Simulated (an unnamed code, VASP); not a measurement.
## One calculation of SiC, two programs

```
CELL_PARAMETERS angstrom
3.09191 0.00000 0.00000
-1.54595 2.67767 0.00000
0.00000 0.00000 5.07424
ATOMIC_POSITIONS crystal
Si 0.33333 0.66667 0.00058
Si 0.66667 0.33333 0.50058
C 0.33333 0.66667 0.37642
C 0.66667 0.33333 0.87642
```

Alike in both runs: task single point; functional PBE; k mesh 12 × 12 × 6; occupations gaussian, width 0.02 eV; no spin polarisation.

```csv
,VASP,unnamed code
version,VASP 6.6.1,unnamed code
potentials or method,"VASP PAW PBE potentials, release 64 (Si, C)","scalar-relativistic, plane waves, PAW"
plane-wave cutoff (eV),600,420
valence electrons in the cell,16,16
```

The unnamed code gave:

| Quantity | Value |
| --- | --- |
| gap on the k mesh at the Fermi level (eV) | 2.31 |
| least direct gap on the mesh (eV) | 3.95 |
| pressure (GPa) | 0.0 |

Problem. Estimate VASP's values.

Solution. gap on the k mesh at the Fermi level (eV): 2.30; least direct gap on the mesh (eV): 3.94; pressure (GPa): -0.2.

Run times:

|  | VASP | unnamed code |
| --- | --- | --- |
| wall time | not given | 0.64 s |
| run on | 1 core | 8 threads |
| processor | Intel Xeon 8259CL | Intel Xeon 6975P-C (Granite Rapids) |
| launch command | `mpirun -np 1 vasp_std > vasp.out` | `dft run input.yaml --threads 8 --pin off --max-ram 22528MiB --backend cpu --events-out ev --progress --plain --runs-dir out` |

Each time is that of a single run on a host shared with other jobs, which can slow it. A run may also have computed things that aren't shown. The unnamed code was a development build.
